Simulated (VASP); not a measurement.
# InAs (e600) (R3m) in VASP: further runs

Runs on InAs (e600). Level: PBEsol. Tasks: single point.

Everything below comes from runs of VASP 6.6.1. Logs are shortened: lines on timing, memory, paths and dates and some standing lists are left out, and cuts for length are marked.

### Step 1. The cell of the first run

The structure is trigonal, space group R3m (No. 160). The conventional cell has a = 4.283 Å, b = 4.283 Å, c = 10.755 Å, α = 90.00°, β = 90.00°, γ = 120.00°. Within 3.5 Å of In (site symmetry 3m) lie 4 As at 2.64 to 2.66 Å. Within 3.5 Å of As (site symmetry 3m) lie 4 In at 2.64 to 2.66 Å.

### Step 2. Single point, PBEsol (strained cell)

INCAR

```
SYSTEM = InAs
ALGO = Normal
EDIFF = 1E-6
ENCUT = 500
GGA = PS
GGA_COMPAT = .False.
ISIF = 2
ISMEAR = 0
LASPH = .True.
LCHARG = .False.
LREAL = .False.
LWAVE = .False.
NBANDS = 16
NELM = 120
PREC = Accurate
SIGMA = 0.1
```

KPOINTS

```
k-points
0
Gamma
  12 12 12
  0 0 0
```

POSCAR

```
InAs
1.0
    0.0507281319      3.0791976040      3.0791976040
    3.0791976040      0.0507281319      3.0791976040
    3.0791976040      3.0791976040      0.0507281319
In As
1 1
Direct
    0.0013147888      0.0013147888      0.0013147888
    0.2486852112      0.2486852112      0.2486852112
```

Potentials or basis: VASP PAW PBE potentials, release 64 (In_d, As).

Run with:

```bash
cat potpaw_PBE.64/In_d/POTCAR potpaw_PBE.64/As/POTCAR > POTCAR
mpirun -np 1 vasp_std > vasp.out
```

OUTCAR:

```text
SYSTEM = InAs
   EDIFF = 1E-6
   ENCUT = 500
   GGA = PS
   ISIF = 2
   ISMEAR = 0
   LASPH = .True.
   LREAL = .False.
   NELM = 120
   PREC = Accurate

 ion  position               nearest neighbor table
   1  0.001  0.001  0.001-   2 2.64   2 2.64   2 2.64   2 2.66
   2  0.249  0.249  0.249-   1 2.64   1 2.64   1 2.64   1 2.66

  LATTYP: Found a trigonal (rhomboedric) cell.
 ALAT       =     4.3549384740
 COS(alpha) =     0.5164043865

  Lattice vectors:

 A1 = (   0.0507281319,   3.0791976040,   3.0791976040)
 A2 = (   3.0791976040,   0.0507281319,   3.0791976040)
 A3 = (   3.0791976040,   3.0791976040,   0.0507281319)

Analysis of symmetry for initial positions (statically):
=====================================================================
 Subroutine PRICEL returns:
 Original cell was already a primitive cell.

 Routine SETGRP: Setting up the symmetry group for a
 trigonal (rhombohedral) supercell.

 Subroutine GETGRP returns: Found  6 space group operations
 (whereof  6 operations were pure point group operations)
 out of a pool of 12 trial point group operations.

The static configuration has the point symmetry C_3v.

Analysis of symmetry for dynamics (positions and initial velocities):
=====================================================================
 Subroutine PRICEL returns:
 Original cell was already a primitive cell.

 Routine SETGRP: Setting up the symmetry group for a
 trigonal (rhombohedral) supercell.

 Subroutine GETGRP returns: Found  6 space group operations
 (whereof  6 operations were pure point group operations)
 out of a pool of 12 trial point group operations.

The dynamic configuration has the point symmetry C_3v.

 Subroutine INISYM returns: Found  6 space group operations
 (whereof  6 operations are pure point group operations),
 and found     1 'primitive' translations

----------------------------------------------------------------------------------------

                                     Primitive cell

  volume of cell :      56.9478

  direct lattice vectors                    reciprocal lattice vectors
     0.050728132  3.079197604  3.079197604    -0.166448753  0.163751042  0.163751042
     3.079197604  0.050728132  3.079197604     0.163751042 -0.166448753  0.163751042
     3.079197604  3.079197604  0.050728132     0.163751042  0.163751042 -0.166448753

  length of vectors
     4.354938474  4.354938474  4.354938474     0.285191155  0.285191155  0.285191155

  position of ions in fractional coordinates (direct lattice)
     0.001314789  0.001314789  0.001314789
     0.248685211  0.248685211  0.248685211

  ion indices of the primitive-cell ions
   primitive index   ion index
                 1           1
                 2           2

----------------------------------------------------------------------------------------

 KPOINTS: k-points

Automatic generation of k-mesh.
 Grid dimensions read from file:
 generate k-points for:   12   12   12

 Generating k-lattice:

  Cartesian coordinates                     Fractional coordinates (reciprocal lattice)
    -0.013870729  0.013645920  0.013645920     0.083333333  0.000000000  0.000000000
     0.013645920 -0.013870729  0.013645920     0.000000000  0.083333333  0.000000000
     0.013645920  0.013645920 -0.013870729     0.000000000  0.000000000  0.083333333

  Length of vectors
     0.023765930  0.023765930  0.023765930

  Shift w.r.t. Gamma in fractional coordinates (k-lattice)
     0.000000000  0.000000000  0.000000000

 Subroutine IBZKPT returns following result:
 ===========================================

 Found    189 irreducible k-points:

 Following reciprocal coordinates:
            Coordinates               Weight
  0.000000  0.000000  0.000000      1.000000
  0.083333  0.000000  0.000000      6.000000
  0.166667 -0.000000 -0.000000      6.000000
  0.250000  0.000000 -0.000000      6.000000
  0.333333  0.000000  0.000000      6.000000
  0.416667  0.000000 -0.000000      6.000000
[... 16 lines left out ...]
  0.500000  0.166667  0.000000     12.000000
 -0.416667  0.166667  0.000000     12.000000
 [... further k-points ...]
   k-points           NKPTS =    189   k-points in BZ     NKDIM =    189   number of bands    NBANDS=     16
   number of dos      NEDOS =    301   number of ions     NIONS =      2
   total plane-waves  NPLWV =  32768
   dimension x,y,z NGX =    32 NGY =   32 NGZ =   32
   dimension x,y,z NGXF=    64 NGYF=   64 NGZF=   64
   ions per type =               1   1
   NGX,Y,Z   is equivalent  to a cutoff of  12.22, 12.22, 12.22 a.u.
   NGXF,Y,Z  is equivalent  to a cutoff of  24.43, 24.43, 24.43 a.u.
 SYSTEM =  InAs
   PREC   = accura    normal or accurate (medium, high low for compatibility)
   ISTART =      0    job   : 0-new  1-cont  2-samecut
   ICHARG =      2    charge: 1-file 2-atom 10-const
   ISPIN  =      1    spin polarized calculation?
   LNONCOLLINEAR =      F non collinear calculations
   LSORBIT =      F    spin-orbit coupling
   LASPH  =      T    aspherical Exc in radial PAW
   ENCUT  =  500.0 eV  36.75 Ry    6.06 a.u.   7.94  7.94  7.94*2*pi/ulx,y,z
   NELM   =    120;   NELMIN=  2; NELMDL= -5     # of ELM steps
   EDIFF  = 0.1E-05   stopping-criterion for ELM
   LREAL  =      F    real-space projection
   EDIFFG = 0.1E-04   stopping-criterion for IOM
   NSW    =      0    number of steps for IOM
   IBRION =     -1    ionic relax: 0-MD 1-quasi-New 2-CG
   NFREE  =      0    steps in history (QN), initial steepest desc. (CG)
   ISIF   =      2    stress and relaxation
   ISYM   =      2    0-nonsym 1-usesym 2-fastsym
   POTIM  = 0.5000    time-step for ionic-motion
   TEBEG  =    0.0;   TEEND  =   0.0 temperature during run
   PSTRESS=    0.0 pullay stress
   NELECT =      18.0000    total number of electrons
   NUPDOWN=      -1.0000    fix difference up-down
   EMIN   =  10.00;   EMAX   =-10.00  energy-range for DOS
   EFERMI =   0.00;   METHOD = LEGACY
   ISMEAR =     0;   SIGMA  =   0.10  broadening in eV -4-tet -1-fermi 0-gaus
   EFERMI_NEDOS =   21; number of points for ismear=-14 and -15
   IALGO  =     38    algorithm
   IMIX   =      4    mixing-type and parameters
     AMIX     =   0.40;   BMIX     =  1.00
     AMIX_MAG =   1.60;   BMIX_MAG =  1.00
  volume/ion in A,a.u.               =      28.47       192.15
  Fermi-wavevector in a.u.,A,eV,Ry     =   1.115167  2.107361 16.920185  1.243599
  Thomas-Fermi vector in A             =   2.251770
   LORBIT       =      0    0 simple, 1 ext, 2 COOP (PROOUT), +10 PAW based schemes
   GGA     = PS    functional components
   LHFCALC =     F    Hartree Fock is set to
   AEXX    =    0.0000 exact exchange contribution
   IVDW    =     0    specifies the selected vdW correction
   LEPSILON=     F    determine dielectric tensor
   LRPA    =     F    only Hartree local field effects (RPA)
 non-spin polarized calculation
 Gauss-broadening in eV      SIGMA  =   0.10
  energy-cutoff  :      500.00
  volume of cell :       56.95
 maximum number of plane-waves:      1466
   NGX = 15   NGY = 15   NGZ = 15

 number of electron      17.9999995 magnetization

 Free energy of the ion-electron system (eV)
  ---------------------------------------------------
  ext. energy  EPLUGINS =         0.00000000
  ---------------------------------------------------
  free energy    TOTEN  =        -8.48490032 eV

  energy without entropy =       -8.48476036  energy(sigma->0) =       -8.48483034

 E-fermi :   4.1752     XC(G=0):  -9.1560

 val. band max:        4.1321748708   @ k =   0.0000   0.0000   0.0000
 cond. band min:       4.7568399306   @ k =   0.0833   0.0000   0.0000
 fundamental gap:      0.6246650598
 Fermi energy:         4.1751760996

 k-point     1 :       0.0000    0.0000    0.0000
  band No.  band energies     occupation
      1     -10.1968      2.00000
      2     -10.1968      2.00000
      3     -10.1955      2.00000
      4     -10.0806      2.00000
      5     -10.0806      2.00000
      6      -7.6237      2.00000
[... 8 lines left out ...]
     15      13.6676      0.00000
     16      13.6676      0.00000

 k-point     2 :       0.0833    0.0000    0.0000
  band No.  band energies     occupation
      1     -10.2055      2.00000
      2     -10.1942      2.00000
      3     -10.1930      2.00000
      4     -10.0808      2.00000
      5     -10.0806      2.00000
      6      -7.5532      2.00000
[... 8 lines left out ...]
     15      13.0287      0.00000
     16      13.1050      0.00000

 k-point     3 :       0.1667   -0.0000   -0.0000
  band No.  band energies     occupation
      1     -10.2286      2.00000
      2     -10.1875      2.00000
      3     -10.1864      2.00000
      4     -10.0810      2.00000
      5     -10.0801      2.00000
      6      -7.3498      2.00000
[... 8 lines left out ...]
     15      12.5144      0.00000
     16      12.6352      0.00000

 k-point     4 :       0.2500    0.0000   -0.0000
  band No.  band energies     occupation
      1     -10.2585      2.00000
      2     -10.1794      2.00000
      3     -10.1782      2.00000
      4     -10.0803      2.00000
      5     -10.0785      2.00000
      6      -7.0384      2.00000
[... 8 lines left out ...]
     15      12.4051      0.00000
     16      12.6441      0.00000
[... 324 lines left out ...]
 k-point    22 :       0.4167    0.1667    0.0000
  band No.  band energies     occupation
      1     -10.3101      2.00000
      2     -10.1633      2.00000
      3     -10.1553      2.00000
      4     -10.0885      2.00000
      5     -10.0701      2.00000
      6      -6.3709      2.00000
[... 8 lines left out ...]
     15      13.9814      0.00000
     16      14.6466      0.00000

 k-point    23 :       0.5000    0.1667    0.0000
  band No.  band energies     occupation
      1     -10.3208      2.00000
      2     -10.1622      2.00000
      3     -10.1535      2.00000
      4     -10.0836      2.00000
      5     -10.0714      2.00000
      6      -6.1080      2.00000
[... 8 lines left out ...]
     15      14.2471      0.00000
     16      14.6842      0.00000

 k-point    24 :      -0.4167    0.1667    0.0000
  band No.  band energies     occupation
      1     -10.3213      2.00000
      2     -10.1624      2.00000
      3     -10.1548      2.00000
      4     -10.0790      2.00000
      5     -10.0751      2.00000
      6      -6.0625      2.00000
[... 8 lines left out ...]
     15      13.5311      0.00000
     16      14.0887      0.00000

 [... further k-points ...]

------------------------ aborting loop because EDIFF is reached ----------------------------------------

  FORCE on cell =-STRESS in cart. coord.  units (eV):
  Direction    XX          YY          ZZ          XY          YZ          ZX
  --------------------------------------------------------------------------------------
  -------------------------------------------------------------------------------------
  Total       -0.1644542     -0.1644542     -0.1644542     -0.2119913     -0.2119913     -0.2119913
  in kB       -4.6267797     -4.6267797     -4.6267797     -5.9641956     -5.9641956     -5.9641956
  external PRESSURE =      -4.6267797 kB  Pullay stress =       0.0000000 kB

 VOLUME and BASIS-vectors are now :
 -----------------------------------------------------------------------------
  energy-cutoff  :      500.00
  volume of cell :       56.95
      direct lattice vectors                 reciprocal lattice vectors
     0.050728132  3.079197604  3.079197604    -0.166448753  0.163751042  0.163751042
     3.079197604  0.050728132  3.079197604     0.163751042 -0.166448753  0.163751042
     3.079197604  3.079197604  0.050728132     0.163751042  0.163751042 -0.166448753

 POSITION                                       TOTAL-FORCE (eV/Angst)
 -----------------------------------------------------------------------------------
      0.00816      0.00816      0.00816        -0.000470     -0.000470     -0.000470
      1.54412      1.54412      1.54412         0.000470      0.000470      0.000470
 -----------------------------------------------------------------------------------
    total drift:                                0.000091      0.000091      0.000091

  FREE ENERGIE OF THE ION-ELECTRON SYSTEM (eV)
  ---------------------------------------------------
  free  energy   TOTEN  =        -8.4849003199 eV

  energy  without entropy=       -8.4847603593  energy(sigma->0) =       -8.48483034
```

Wall time 80 s (1 thread of Intel Xeon Platinum 8375C at 2.90GHz (Ice Lake), shared host); peak memory 0.3 GiB.

What came out:

| Property | Result |
| --- | --- |
| Free energy | -8.4849 eV |
| Pressure | -0.5 GPa |
| Band gap on the k mesh | zero (filled and empty bands touch) |

Stress tensor (GPa, compression positive):
```
-0.46 -0.60 -0.60
-0.60 -0.46 -0.60
-0.60 -0.60 -0.46
```

Caveat: the cell differs from its parent crystal (strained cell); the PAW data sets were made with another functional, which shifts forces and pressure a little; spin-orbit coupling is left out, which moves the levels of the heavy elements.

### Step 3. Single point, PBEsol (strained cell)

INCAR

```
SYSTEM = InAs
PREC = Accurate
ENCUT = 500
EDIFF = 1E-6
ISMEAR = 0
SIGMA = 0.1
LREAL = .False.
LASPH = .True.
NELM = 120
ALGO = Normal
ISIF = 2
LWAVE = .False.
LCHARG = .False.
GGA = PS
NBANDS = 16
GGA_COMPAT = .False.
```

KPOINTS

```
regular mesh
0
Gamma
  12 12 12
  0 0 0
```

POSCAR

```
InAs
1.0
    0.0501131658      3.0795050871      3.0795050871
    3.0795050871      0.0501131658      3.0795050871
    3.0795050871      3.0795050871      0.0501131658
In As
1 1
Direct
    0.0012745398      0.0012745398      0.0012745398
    0.2487254602      0.2487254602      0.2487254602
```

Potentials or basis: VASP PAW PBE potentials, release 64 (In_d, As).

Run with:

```bash
cat potpaw_PBE.64/In_d/POTCAR potpaw_PBE.64/As/POTCAR > POTCAR
mpirun -np 1 vasp_std > vasp.out
```

Run time: 92 s. Hardware: 1 thread of Intel Xeon Platinum 8375C at 2.90GHz (Ice Lake), shared host; peak memory 0.3 GiB.

Results (log left out):

* Free energy: -8.4849 eV
* Pressure: -0.5 GPa
* Band gap on the k mesh: zero (filled and empty bands touch)

Forces in eV/Å, atoms in the order of the input:
```
In   0.001  0.001  0.001
As  -0.001 -0.001 -0.001
```

Stress tensor (GPa, compression positive):
```
-0.49 -0.59 -0.59
-0.59 -0.49 -0.59
-0.59 -0.59 -0.49
```

Levels at points of the mesh, in eV from the Fermi level:
| k point | band 7 | band 8 | band 9 | band 10 | band 11 | band 12 |
| --- | --- | --- | --- | --- | --- | --- |
| (0.00, 0.00, 0.00) | -0.55 | -0.20 | -0.04 | -0.04 | 3.60 | 3.83 |
| (0.50, 0.00, 0.00) | -5.74 | -1.13 | -1.03 | 0.65 | 4.45 | 4.50 |
| (0.50, 0.50, 0.00) | -5.85 | -2.42 | -2.26 | 1.36 | 1.91 | 8.63 |
| (0.50, 0.50, 0.50) | -5.81 | -0.95 | -0.95 | 0.91 | 4.62 | 4.62 |

Caveat: the cell differs from its parent crystal (strained cell); the PAW data sets were made with another functional, which shifts forces and pressure a little; spin-orbit coupling is left out, which moves the levels of the heavy elements.

### Step 4. Single point, PBEsol

INCAR

```
PREC = Accurate ; ENCUT = 500
EDIFF = 1E-6 ; ISMEAR = 0
SIGMA = 0.01 ; LREAL = F
LASPH = T ; NELM = 120
ALGO = Normal ; ISIF = 2
LWAVE = F ; LCHARG = F
GGA = PS ; NBANDS = 16
GGA_COMPAT = F
```

KPOINTS

```
regular mesh
0
Gamma
  12 12 12
```

POSCAR is that of step 3.

Potentials or basis: VASP PAW PBE potentials, release 64 (In_d, As).

Run with:

```bash
cat potpaw_PBE.64/In_d/POTCAR potpaw_PBE.64/As/POTCAR > POTCAR
mpirun -np 1 vasp_std > vasp.out
```

OUTCAR:

```text
PREC = Accurate
   ENCUT = 500
   EDIFF = 1E-6
   ISMEAR = 0
   LREAL = F
   LASPH = T
   NELM = 120
   ISIF = 2
   GGA = PS

 ion  position               nearest neighbor table
   1  0.001  0.001  0.001-   2 2.64   2 2.64   2 2.64   2 2.66
   2  0.249  0.249  0.249-   1 2.64   1 2.64   1 2.64   1 2.66

  LATTYP: Found a trigonal (rhomboedric) cell.
 ALAT       =     4.3553661720
 COS(alpha) =     0.5162047740

  Lattice vectors:

 A1 = (   0.0501131658,   3.0795050871,   3.0795050871)
 A2 = (   3.0795050871,   0.0501131658,   3.0795050871)
 A3 = (   3.0795050871,   3.0795050871,   0.0501131658)

Analysis of symmetry for initial positions (statically):
=====================================================================
 Subroutine PRICEL returns:
 Original cell was already a primitive cell.

 Routine SETGRP: Setting up the symmetry group for a
 trigonal (rhombohedral) supercell.

 Subroutine GETGRP returns: Found  6 space group operations
 (whereof  6 operations were pure point group operations)
 out of a pool of 12 trial point group operations.

The static configuration has the point symmetry C_3v.

[... 159 lines left out ...]

 E-fermi :   4.1248     XC(G=0):  -9.1533

 val. band max:        4.1248367878   @ k =   0.0000   0.0000   0.0000
 cond. band min:       4.1248367954   @ k =   0.0000   0.0000   0.0000
 fundamental gap:      0.0000000076
 Fermi energy:         4.1248367913

 k-point     1 :       0.0000    0.0000    0.0000
  band No.  band energies     occupation
      1     -10.2016      2.00000
      2     -10.2016      2.00000
      3     -10.2002      2.00000
      4     -10.0856      2.00000
      5     -10.0856      2.00000
      6      -7.6259      2.00000
[... 433 lines left out ...]
      3     -10.1596      2.00000
      4     -10.0840      2.00000
      5     -10.0801      2.00000
      6      -6.0670      2.00000
[... 8 lines left out ...]
     15      13.5249      0.00000
     16      14.0789      0.00000

 [... further k-points ...]

------------------------ aborting loop because EDIFF is reached ----------------------------------------

  FORCE on cell =-STRESS in cart. coord.  units (eV):
  Direction    XX          YY          ZZ          XY          YZ          ZX
  --------------------------------------------------------------------------------------
  -------------------------------------------------------------------------------------
  Total       -0.1758008     -0.1758008     -0.1758008     -0.2111757     -0.2111757     -0.2111757
  in kB       -4.9429947     -4.9429947     -4.9429947     -5.9376317     -5.9376317     -5.9376317
  external PRESSURE =      -4.9429947 kB  Pullay stress =       0.0000000 kB

 VOLUME and BASIS-vectors are now :
 -----------------------------------------------------------------------------
  energy-cutoff  :      500.00
  volume of cell :       56.98
      direct lattice vectors                 reciprocal lattice vectors
     0.050113166  3.079505087  3.079505087    -0.166381723  0.163717527  0.163717527
     3.079505087  0.050113166  3.079505087     0.163717527 -0.166381723  0.163717527
     3.079505087  3.079505087  0.050113166     0.163717527  0.163717527 -0.166381723

 POSITION                                       TOTAL-FORCE (eV/Angst)
 -----------------------------------------------------------------------------------
      0.00791      0.00791      0.00791         0.001484      0.001484      0.001484
      1.54437      1.54437      1.54437        -0.001484     -0.001484     -0.001484
 -----------------------------------------------------------------------------------
    total drift:                                0.000074      0.000074      0.000075

  FREE ENERGIE OF THE ION-ELECTRON SYSTEM (eV)
  ---------------------------------------------------
  free  energy   TOTEN  =        -8.4848474391 eV

  energy  without entropy=       -8.4848409091  energy(sigma->0) =       -8.48484417
```

stdout:

```text
POSCAR found type information on POSCAR InAs
 POSCAR found :  2 types and       2 ions
 scaLAPACK will be used
 -----------------------------------------------------------------------------
|                                                                             |
|                                                                             |
|     You enforced a specific xc type in the INCAR file but a different       |
|     I HOPE YOU KNOW WHAT YOU ARE DOING!                                     |
|                                                                             |
 -----------------------------------------------------------------------------

 LDA part: xc-table for (Slater+PW92), standard interpolation
 POSCAR, INCAR and KPOINTS ok, starting setup
 FFT: planning ... GRIDC
 FFT: planning ... GRID_SOFT
 FFT: planning ... GRID
 WAVECAR not read
 entering main loop
```

Wall time 93 s (1 thread of Intel Xeon Platinum 8375C at 2.90GHz (Ice Lake), shared host); peak memory 0.3 GiB.

What came out:

- Free energy: -8.4848 eV
- Pressure: -0.5 GPa
- Band gap on the k mesh: zero (filled and empty bands touch)

Forces on the atoms (eV/Å):
```
In   0.001  0.001  0.001
As  -0.001 -0.001 -0.001
```

Caveat: the PAW data sets were made with another functional, which shifts forces and pressure a little; spin-orbit coupling is left out, which moves the levels of the heavy elements.
